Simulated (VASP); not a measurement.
# SnO2 (Pnnm) in VASP: further runs

The runs below take SnO2 through single point, with PBE.

Everything below comes from runs of VASP 6.6.1. Logs are shortened: lines on timing, memory, paths and dates and some standing lists are left out, and cuts for length are marked.

### Step 1. The cell of the first run

Symmetry: Pnnm, No. 58, orthorhombic system. The conventional cell has a = 4.941 Å, b = 4.941 Å, c = 3.087 Å, α = 90.00°, β = 90.00°, γ = 90.00°. Within 2.7 Å of Sn (site symmetry 2/m) lie 6 O at 2.06 to 2.15 Å. O (site symmetry m) has 3 Sn at 2.06 to 2.15 Å and 1 O at 2.72 Å within 2.8 Å.

### Step 2. Single point, PBE (atoms displaced along a vibrational mode, the cell strained)

Input file INCAR:

```
  ALGO = Normal
  EDIFF = 1E-7
  ENCUT = 520
  GGA = PE
  ISIF = 2
  ISMEAR = 0
  LASPH = T
  LCHARG = F
  LREAL = F
  LWAVE = F
  NBANDS = 35
  NELM = 80
  PREC = Accurate
  SIGMA = 0.05
```

Input file KPOINTS:

```
k-points
0
Gamma
  6 6 8
```

Input file POSCAR:

```
SnO2
1.0
    4.9405222631      0.0000000000      0.0000000000
    0.0000000000      4.9405362667      0.0000000000
    0.0000000000      0.0000000000      3.0866914697
Sn O
2 4
Direct
    0.5000000000      0.5000000000      0.5000000000
    0.0000000000      0.0000000000      0.0000000000
    0.2819646748      0.3312350192      0.0000000000
    0.7819646748      0.1687649808      0.5000000000
    0.2180353252      0.8312350192      0.5000000000
    0.7180353252      0.6687649808      0.0000000000
```

Potentials or basis: VASP PAW PBE potentials, release 64 (Sn_d, O).

The run is started by

```sh
$ cat potpaw_PBE.64/Sn_d/POTCAR potpaw_PBE.64/O/POTCAR > POTCAR
$ mpirun -np 1 vasp_std > vasp.out
```

OUTCAR:

```text
EDIFF = 1E-7
   ENCUT = 520
   GGA = PE
   ISIF = 2
   ISMEAR = 0
   LASPH = T
   LREAL = F
   NELM = 80
   PREC = Accurate

 ion  position               nearest neighbor table
   1  0.500  0.500  0.500-   3 2.06   6 2.06   3 2.06   6 2.06   5 2.15   4 2.15
   2  0.000  0.000  0.000-   4 2.06   5 2.06   4 2.06   5 2.06   3 2.15   6 2.15
   3  0.282  0.331  0.000-   1 2.06   1 2.06   2 2.15
   4  0.782  0.169  0.500-   2 2.06   2 2.06   1 2.15
   5  0.218  0.831  0.500-   2 2.06   2 2.06   1 2.15
   6  0.718  0.669  0.000-   1 2.06   1 2.06   2 2.15

  LATTYP: Found a simple tetragonal cell.
 ALAT       =     4.9405222631
 C/A-ratio  =     0.6247702784

  Lattice vectors:

 A1 = (   4.9405222631,   0.0000000000,   0.0000000000)
 A2 = (   0.0000000000,   4.9405362667,   0.0000000000)
 A3 = (   0.0000000000,   0.0000000000,   3.0866914697)

Analysis of symmetry for initial positions (statically):
=====================================================================
 Subroutine PRICEL returns:
 Original cell was already a primitive cell.

 Routine SETGRP: Setting up the symmetry group for a
 simple tetragonal supercell.

 Subroutine GETGRP returns: Found  8 space group operations
 (whereof  4 operations were pure point group operations)
 out of a pool of 16 trial point group operations.

The static configuration has the point symmetry C_2h.
 The point group associated with its full space group is D_2h.

Analysis of symmetry for dynamics (positions and initial velocities):
=====================================================================
 Subroutine PRICEL returns:
 Original cell was already a primitive cell.

 Routine SETGRP: Setting up the symmetry group for a
 simple tetragonal supercell.

 Subroutine GETGRP returns: Found  8 space group operations
 (whereof  4 operations were pure point group operations)
 out of a pool of 16 trial point group operations.

The dynamic configuration has the point symmetry C_2h.
 The point group associated with its full space group is D_2h.

 Subroutine INISYM returns: Found  8 space group operations
 (whereof  4 operations are pure point group operations),
 and found     1 'primitive' translations

----------------------------------------------------------------------------------------

[... 95 lines left out ...]
   LNONCOLLINEAR =      F non collinear calculations
   LSORBIT =      F    spin-orbit coupling
   LASPH  =      T    aspherical Exc in radial PAW
   ENCUT  =  520.0 eV  38.22 Ry    6.18 a.u.   9.19  9.19  5.74*2*pi/ulx,y,z
   NELM   =     80;   NELMIN=  2; NELMDL= -5     # of ELM steps
   EDIFF  = 0.1E-06   stopping-criterion for ELM
   LREAL  =      F    real-space projection
   EDIFFG = 0.1E-05   stopping-criterion for IOM
   NSW    =      0    number of steps for IOM
   IBRION =     -1    ionic relax: 0-MD 1-quasi-New 2-CG
   NFREE  =      0    steps in history (QN), initial steepest desc. (CG)
   ISIF   =      2    stress and relaxation
   ISYM   =      2    0-nonsym 1-usesym 2-fastsym
   POTIM  = 0.5000    time-step for ionic-motion
   TEBEG  =    0.0;   TEEND  =   0.0 temperature during run
   PSTRESS=    0.0 pullay stress
   NELECT =      52.0000    total number of electrons
   NUPDOWN=      -1.0000    fix difference up-down
   EMIN   =  10.00;   EMAX   =-10.00  energy-range for DOS
   EFERMI =   0.00;   METHOD = LEGACY
   ISMEAR =     0;   SIGMA  =   0.05  broadening in eV -4-tet -1-fermi 0-gaus
   EFERMI_NEDOS =   21; number of points for ismear=-14 and -15
   IALGO  =     38    algorithm
   IMIX   =      4    mixing-type and parameters
     AMIX     =   0.40;   BMIX     =  1.00
     AMIX_MAG =   1.60;   BMIX_MAG =  1.00
  volume/ion in A,a.u.               =      12.56        84.74
  Fermi-wavevector in a.u.,A,eV,Ry     =   1.446758  2.733976 28.478472  2.093109
  Thomas-Fermi vector in A             =   2.564790
   LORBIT       =      0    0 simple, 1 ext, 2 COOP (PROOUT), +10 PAW based schemes
   GGA     = PE    functional components
   LHFCALC =     F    Hartree Fock is set to
   AEXX    =    0.0000 exact exchange contribution
   IVDW    =     0    specifies the selected vdW correction
   LEPSILON=     F    determine dielectric tensor
   LRPA    =     F    only Hartree local field effects (RPA)
 non-spin polarized calculation
 Gauss-broadening in eV      SIGMA  =   0.05
  energy-cutoff  :      520.00
  volume of cell :       75.34
 maximum number of plane-waves:      2054
 NGX is ok and might be reduce to    40

 number of electron      52.0000008 magnetization

 Free energy of the ion-electron system (eV)
  ---------------------------------------------------
  ext. energy  EPLUGINS =         0.00000000
  ---------------------------------------------------
  free energy    TOTEN  =       -37.09048248 eV

  energy without entropy =      -37.09048248  energy(sigma->0) =      -37.09048248

 E-fermi :   5.6197     XC(G=0): -10.9653

 val. band max:        5.3627401282   @ k =   0.1667   0.0000   0.0000
 cond. band min:       6.4970715577   @ k =   0.0000   0.0000   0.0000
 fundamental gap:      1.1343314296
 Fermi energy:         5.6196938325

 k-point     1 :       0.0000    0.0000    0.0000
  band No.  band energies     occupation
      1     -15.5662      2.00000
      2     -15.0147      2.00000
      3     -14.6623      2.00000
      4     -14.6180      2.00000
      5     -14.6138      2.00000
      6     -14.5318      2.00000
[... 901 lines left out ...]
     34      17.2296      0.00000
     35      17.4736      0.00000

 [... further k-points ...]
[... 5 lines left out ...]
  --------------------------------------------------------------------------------------
  -------------------------------------------------------------------------------------
  Total       -1.6206906     -0.5405722      6.4531985     -0.0000000      0.0000000      0.0000000
  in kB      -34.4643836    -11.4954016    137.2288536     -0.0000000      0.0000000      0.0000000
  external PRESSURE =      30.4230228 kB  Pullay stress =       0.0000000 kB

 VOLUME and BASIS-vectors are now :
 -----------------------------------------------------------------------------
  energy-cutoff  :      520.00
  volume of cell :       75.34
      direct lattice vectors                 reciprocal lattice vectors
     4.940522263  0.000000000  0.000000000     0.202407751  0.000000000  0.000000000
     0.000000000  4.940536267  0.000000000     0.000000000  0.202407177  0.000000000
     0.000000000  0.000000000  3.086691470     0.000000000  0.000000000  0.323971479

 POSITION                                       TOTAL-FORCE (eV/Angst)
 -----------------------------------------------------------------------------------
      2.47026      2.47027      1.54335         0.000000      0.000000      0.000000
      0.00000      0.00000      0.00000         0.000000      0.000000      0.000000
      1.39305      1.63648      0.00000         0.032546     -0.160162      0.000000
      3.86331      0.83379      1.54335         0.032546      0.160162      0.000000
      1.07721      4.10675      1.54335        -0.032546     -0.160162      0.000000
      3.54747      3.30406      0.00000        -0.032546      0.160162      0.000000
 -----------------------------------------------------------------------------------
    total drift:                                0.000000     -0.000000     -0.000000

  FREE ENERGIE OF THE ION-ELECTRON SYSTEM (eV)
  ---------------------------------------------------
  free  energy   TOTEN  =       -37.0904824819 eV

  energy  without entropy=      -37.0904824819  energy(sigma->0) =      -37.09048248
```

It took 86 s on 1 thread of Intel Xeon 6975P-C (Granite Rapids), shared host; peak memory 0.3 GiB.

What came out:

* Free energy: -37.0905 eV
* Pressure: 3.0 GPa
* Largest force: 0.163 eV/Å
* Band gap on the k mesh: 1.13 eV

Forces on the atoms (eV/Å):
```
Sn   0.000  0.000  0.000
Sn   0.000  0.000  0.000
O    0.033 -0.160  0.000
O    0.033  0.160  0.000
O   -0.033 -0.160  0.000
O   -0.033  0.160  0.000
```

Levels at points of the mesh, in eV from the valence-band top:
```tsv
k point	band 23	band 24	band 25	band 26	band 27	band 28	band 29	band 30
(0.00, 0.00, 0.00)	-0.83	-0.74	-0.52	0.00	1.13	6.35	6.60	6.79
(0.50, 0.00, 0.00)	-0.86	-0.86	-0.31	-0.31	3.88	3.88	7.13	7.13
(0.00, 0.50, 0.00)	-0.87	-0.87	-0.70	-0.70	4.16	4.16	7.88	7.88
(0.50, 0.50, 0.00)	-0.96	-0.96	-0.78	-0.78	4.61	4.61	7.59	7.59
(0.00, 0.00, 0.50)	-1.35	-1.35	-0.94	-0.94	5.70	5.70	9.13	9.13
(0.50, 0.00, 0.50)	-0.84	-0.84	-0.81	-0.81	5.98	5.98	7.45	7.45
(0.00, 0.50, 0.50)	-1.02	-1.02	-0.61	-0.61	5.79	5.79	7.14	7.14
(0.50, 0.50, 0.50)	-0.83	-0.83	-0.65	-0.65	4.41	4.41	8.69	8.69
```

Caveat: the cell differs from its parent crystal (atoms displaced along a vibrational mode, the cell strained); the stress differs along the axes, from -3 to 14 GPa; spin-orbit coupling is left out, which moves the levels of the heavy elements.

### Step 3. Single point, PBE (atoms displaced along a vibrational mode, the cell strained)

Input file INCAR:

```
ALGO = Normal
EDIFF = 1E-6
ENCUT = 520
GGA = PE
ISIF = 2
ISMEAR = 0
LASPH = True
LCHARG = False
LREAL = False
LWAVE = False
NBANDS = 35
NELM = 100
PREC = Accurate
SIGMA = 0.05
```

KPOINTS is that of step 2.

Input file POSCAR:

```
SnO2
1.0
    4.7150643165      0.0000000000      0.0000000000
    0.0000000000      4.7150776811      0.0000000000
    0.0000000000      0.0000000000      3.3891114669
Sn O
2 4
Direct
    0.5000000000      0.5000000000      0.5000000000
    0.0000000000      0.0000000000      0.0000000000
    0.3311802080      0.2820256502      0.0000000000
    0.8311802080      0.2179743498      0.5000000000
    0.1688197920      0.7820256502      0.5000000000
    0.6688197920      0.7179743498      0.0000000000
```

Potentials or basis: VASP PAW PBE potentials, release 64 (Sn_d, O).

The run is started by

```sh
$ cat potpaw_PBE.64/Sn_d/POTCAR potpaw_PBE.64/O/POTCAR > POTCAR
$ mpirun -np 1 vasp_std > vasp.out
```

Wall time 73 s (1 thread of Intel Xeon 6975P-C (Granite Rapids), shared host); peak memory 0.29 GiB.

It converged, with:

* Free energy: -37.1308 eV
* Pressure: -1.9 GPa
* Largest force: 0.245 eV/Å
* Band gap on the k mesh: 0.78 eV (least direct gap 0.88 eV)

Forces in eV/Å, atoms in the order of the input:
```
Sn   0.000  0.000  0.000
Sn   0.000  0.000  0.000
O    0.020  0.245  0.000
O    0.020 -0.245  0.000
O   -0.020  0.245  0.000
O   -0.020 -0.245  0.000
```

Stress tensor (GPa, compression positive):
```
  2.78   0.00   0.00
  0.00   1.68   0.00
  0.00   0.00 -10.19
```

Levels at points of the mesh, in eV from the valence-band top:
```tsv
k point	band 22	band 23	band 24	band 25	band 26	band 27	band 28	band 29	band 30	band 31
(0.00, 0.00, 0.00)	-1.23	-1.06	-0.41	-0.39	-0.09	0.78	5.26	5.82	5.90	9.55
(0.50, 0.00, 0.00)	-1.78	-1.08	-1.08	-0.39	-0.39	4.11	4.11	6.92	6.92	10.70
(0.00, 0.50, 0.00)	-1.50	-1.07	-1.07	-0.22	-0.22	3.81	3.81	6.18	6.18	11.02
(0.50, 0.50, 0.00)	-1.77	-1.26	-1.26	-0.46	-0.46	4.26	4.26	6.99	6.99	10.94
(0.00, 0.00, 0.50)	-2.38	-1.36	-1.36	-0.82	-0.82	5.57	5.57	9.61	9.61	9.67
(0.50, 0.00, 0.50)	-1.15	-0.90	-0.90	-0.32	-0.32	5.85	5.85	7.83	7.83	10.52
(0.00, 0.50, 0.50)	-1.66	-0.60	-0.60	-0.54	-0.54	5.95	5.95	8.23	8.23	9.71
(0.50, 0.50, 0.50)	-1.93	-0.66	-0.66	-0.40	-0.40	4.49	4.49	8.89	8.89	10.16
```

Caveat: the cell differs from its parent crystal (atoms displaced along a vibrational mode, the cell strained); the stress differs along the axes, from -10 to 3 GPa; semilocal functionals underestimate gaps, and a narrow one can read as zero; spin-orbit coupling is left out, which moves the levels of the heavy elements.
